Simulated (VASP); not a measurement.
# F (Im-3m) in VASP: notebook, part 2 of 2

VASP 6.6.1. Earlier steps stand in the parts before.

**6. Single point, PBE**

File INCAR:

```
SYSTEM = F
ALGO = Normal
EDIFF = 1E-6
ENCUT = 520
GGA = PE
ISIF = 2
ISMEAR = -1
LASPH = .TRUE.
LCHARG = .TRUE.
LELF = .TRUE.
LREAL = .FALSE.
LVHAR = .TRUE.
LWAVE = .FALSE.
NBANDS = 10
NELM = 60
PREC = Accurate
SIGMA = 0.15
```

File KPOINTS:

```
k-points
0
G
  18 18 18
  0 0 0
```

File POSCAR:

```
F
1.0
   -1.3608131478      1.3608131478      1.3608131478
    1.3608131478     -1.3608131478      1.3608131478
    1.3608131478      1.3608131478     -1.3608131478
F
1
Direct
    0.0000000000      0.0000000000      0.0000000000
```

Potentials or basis: VASP PAW PBE potentials, release 64 (F).

Started as:

```
$ cat potpaw_PBE.64/F/POTCAR > POTCAR
$ mpirun -np 1 vasp_std > vasp.out
```

OUTCAR:

```text
SYSTEM = F
   EDIFF = 1E-6
   ENCUT = 520
   GGA = PE
   ISIF = 2
   ISMEAR = -1
   LASPH = .TRUE.
   LREAL = .FALSE.
   NELM = 60
   PREC = Accurate

 ion  position               nearest neighbor table
   1  0.000  0.000  0.000-

  LATTYP: Found a body centered cubic cell.
 ALAT       =     2.7216262956

  Lattice vectors:

 A1 = (  -1.3608131478,   1.3608131478,   1.3608131478)
 A2 = (   1.3608131478,  -1.3608131478,   1.3608131478)
 A3 = (   1.3608131478,   1.3608131478,  -1.3608131478)

Analysis of symmetry for initial positions (statically):
=====================================================================
 Subroutine PRICEL returns:
 Original cell was already a primitive cell.

 Routine SETGRP: Setting up the symmetry group for a
 body centered cubic supercell.

 Subroutine GETGRP returns: Found 48 space group operations
 (whereof 48 operations were pure point group operations)
 out of a pool of 48 trial point group operations.

The static configuration has the point symmetry O_h .

Analysis of symmetry for dynamics (positions and initial velocities):
[... 162 lines left out ...]
 Fermi energy:        -3.3697825863

 k-point     1 :       0.0000    0.0000    0.0000
  band No.  band energies     occupation
      1     -25.1388      2.00000
      2      -2.9269      0.09925
      3      -2.9269      0.09925
      4      -2.9269      0.09925
      5      10.3440      0.00000
      6      33.0159      0.00000
      7      33.0159      0.00000
      8      33.0159      0.00000
      9      36.0961      0.00000
     10      36.0961      0.00000
[... 287 lines left out ...]
 k-point    24 :       0.3889    0.1111    0.0000
  band No.  band energies     occupation
      1     -23.4603      2.00000
      2      -7.0037      2.00000
      3      -4.1520      1.98919
      4      -3.2178      0.53258
      5      16.6740      0.00000
      6      19.4713      0.00000
      7      24.4111      0.00000
      8      33.4597      0.00000
      9      38.1430      0.00000
     10      40.4678      0.00000

 [... further k-points ...]

------------------------ aborting loop because EDIFF is reached ----------------------------------------

  FORCE on cell =-STRESS in cart. coord.  units (eV):
  Direction    XX          YY          ZZ          XY          YZ          ZX
  --------------------------------------------------------------------------------------
  -------------------------------------------------------------------------------------
  Total        0.0473778      0.0473778      0.0473778      0.0000000      0.0000000      0.0000000
  in kB        7.5306028      7.5306028      7.5306028      0.0000000      0.0000000      0.0000000
  external PRESSURE =       7.5306028 kB  Pullay stress =       0.0000000 kB

 VOLUME and BASIS-vectors are now :
 -----------------------------------------------------------------------------
  energy-cutoff  :      520.00
  volume of cell :       10.08
      direct lattice vectors                 reciprocal lattice vectors
    -1.360813148  1.360813148  1.360813148     0.000000000  0.367427373  0.367427373
     1.360813148 -1.360813148  1.360813148     0.367427373  0.000000000  0.367427373
     1.360813148  1.360813148 -1.360813148     0.367427373  0.367427373  0.000000000

 POSITION                                       TOTAL-FORCE (eV/Angst)
 -----------------------------------------------------------------------------------
      0.00000      0.00000      0.00000        -0.000000     -0.000000      0.000000
 -----------------------------------------------------------------------------------
    total drift:                                0.000000      0.000000      0.000000

  FREE ENERGIE OF THE ION-ELECTRON SYSTEM (eV)
  ---------------------------------------------------
  free  energy   TOTEN  =        -0.9058588207 eV

  energy  without entropy=       -0.7412881619  energy(sigma->0) =       -0.82357349
```

OSZICAR:

```text
N       E                     dE             d eps       ncg     rms          rms(c)
DAV:   1     0.138485560529E+02    0.13849E+02   -0.37725E+03  4190   0.608E+02
DAV:   2    -0.776352594176E+00   -0.14625E+02   -0.14272E+02  4438   0.121E+02
DAV:   3    -0.904944344113E+00   -0.12859E+00   -0.12673E+00  4636   0.907E+00
DAV:   4    -0.905046937249E+00   -0.10259E-03   -0.10259E-03  4222   0.331E-01
DAV:   5    -0.905047090557E+00   -0.15331E-06   -0.15329E-06  4418   0.114E-02    0.140E-01
DAV:   6    -0.905534790977E+00   -0.48770E-03   -0.95547E-05  4294   0.725E-02    0.845E-02
DAV:   7    -0.905850958381E+00   -0.31617E-03   -0.17783E-04  4092   0.117E-01    0.838E-03
DAV:   8    -0.905857151971E+00   -0.61936E-05   -0.51666E-06  4480   0.229E-02    0.271E-03
DAV:   9    -0.905858779670E+00   -0.16277E-05   -0.36490E-07  4120   0.552E-03    0.394E-04
DAV:  10    -0.905858820688E+00   -0.41018E-07   -0.16452E-08  2048   0.919E-04
   1 F= -.90585882E+00 E0= -.82357349E+00  d E =-.164571E+00
```

It took 22 s on 1 thread of Intel Xeon 8259CL, shared host; peak memory 0.12 GiB.

What came out:

```yaml
Free_energy: -0.9059 eV
Pressure: 0.8 GPa
Band_gap_on_the_k_mesh: zero (an odd number of electrons rules out a gap without spin polarisation)
```

Levels at points of the mesh, in eV from the Fermi level:
```tsv
k point	band 1	band 2	band 3	band 4	band 5	band 6	band 7	band 8
(0.00, 0.00, 0.00)	-21.77	0.44	0.44	0.44	13.71	36.39	36.39	36.39
(0.50, 0.00, 0.00)	-20.08	-3.91	-0.58	0.31	19.87	22.52	28.62	36.24
(0.50, 0.50, 0.50)	-19.16	-1.99	-1.99	-1.99	20.36	20.36	31.87	31.87
```

Caveat: an odd number of electrons without spin polarisation forces a metal; a magnetic or distorted state may lie lower.

**7. Summary**

```tsv
smearing	gap on the mesh (eV)	pressure (GPa)
fermi-dirac 0.05 eV	none	-0.7
gaussian 0.2 eV	none	-0.3
methfessel-paxton 0.15 eV	none	-0.9
fermi-dirac 0.01 eV	none	-0.9
fermi-dirac 0.15 eV	none	0.8
```

Alike in all rows: task single point; level PBE; potentials or basis VASP PAW PBE potentials, release 64 (F); no spin polarisation; cell as given; k mesh 18 × 18 × 18; cutoff (eV) 520.

Caveats: an odd number of electrons without spin polarisation forces a metal; a magnetic or distorted state may lie lower.

Total energies depend on the potentials used, so only differences within one code and one set of settings carry meaning.
